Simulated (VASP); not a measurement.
Input of a VASP 6.6.1 run:

Contents of INCAR:

```
PREC = Accurate ; ENCUT = 520
EDIFF = 1E-6 ; ISMEAR = 1
SIGMA = 0.1 ; LREAL = F
LASPH = T ; NELM = 60
ALGO = Normal ; ISIF = 2
LWAVE = F ; LCHARG = F
LDIPOL = T ; IDIPOL = 3
DIPOL = 0.5 0.5 0.500 ; GGA = PS
NBANDS = 44
```

File KPOINTS:

```
regular mesh
0
Gamma
  12 12 1
```

POSCAR

```
Ca
1.0
    3.8572781391     -0.0000000003      0.0000000000
    1.9286390698      3.3405008578      0.0000000000
    0.0000000000      0.0000000000     38.8967264750
Ca
7
Direct
    0.0000000000      0.0000000000      0.2597739867
    0.3333333333      0.3333333333      0.3384040016
    0.6666666667      0.6666666667      0.4191201593
    0.0000000000      0.0000000000      0.5000000333
    0.3333333333      0.3333333333      0.5808797480
    0.6666666667      0.6666666667      0.6615960007
    0.0000000000      0.0000000000      0.7402260704
```

Potentials or basis: VASP PAW PBE potentials, release 64 (Ca_sv).

Launch:

```bash
$ cat potpaw_PBE.64/Ca_sv/POTCAR > POTCAR
$ mpirun -np 1 vasp_std > vasp.out
```

(1) Predict the band gap on the k mesh.

(2) Estimate the largest force.

Answers

(1) zero (bands 35 and 36 overlap by 0.36 eV).

(2) 0.010 eV/Å.

Caveat: the PAW data sets were made with another functional, which shifts forces and pressure a little.

Run time: the PBEsol single point behind this (7 atoms in its input) needed 21 min (wall time) on one MPI rank of AMD EPYC (Zen 3). The host was shared with other jobs.
